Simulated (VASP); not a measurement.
Write the native input for VASP 6.6.1 that does the following.

* Task: single point
* Functional: LDA
* Potentials or basis: VASP PAW LDA potentials, release 64 (Cs_sv)
* Cutoff: 520 eV
* k mesh: 8 × 8 × 8
* Occupations: fermi-dirac, width 0.08 eV
* Spin: no spin polarisation
* Dipole correction: no
* Further INCAR settings: ALGO = Normal; EDIFF = 1e-06; NBANDS = 10

The structure of Cs lies in POSCAR:

```
Cs
1.0
    0.0000000000      3.9483357400      3.9483357400
    3.9483357400      0.0000000000      3.9483357400
    3.9483357400      3.9483357400      0.0000000000
Cs
1
Direct
    0.0000000000      0.0000000000      0.0000000000
```

This isn't the form of Cs at room conditions, which is bcc.

The input as run:

INCAR

```
  ALGO = Normal
  EDIFF = 1E-6
  ENCUT = 520
  ISIF = 2
  ISMEAR = -1
  LASPH = True
  LCHARG = False
  LREAL = False
  LWAVE = False
  NBANDS = 10
  NELM = 80
  PREC = Accurate
  SIGMA = 0.08
```

KPOINTS

```
k-points
0
Gamma
  8 8 8
```

Potentials or basis: VASP PAW LDA potentials, release 64 (Cs_sv).

The run is started by

```bash
$ cat potpaw_LDA.64/Cs_sv/POTCAR > POTCAR
$ mpirun -np 1 vasp_std > vasp.out
```

Results of the run:

```
Pressure               : -0.4 GPa
Band gap on the k mesh : zero (an odd number of electrons rules out a gap without spin polarisation)
```

Caveat: spin-orbit coupling is left out, which moves the levels of the heavy elements.

Run time: 26 s on 1 thread of Intel(R) Xeon(R) Platinum 8259CL CPU @ 2.50GHz (Skylake/Cascade Lake), with other jobs on the host, peak memory 0.2 GiB.
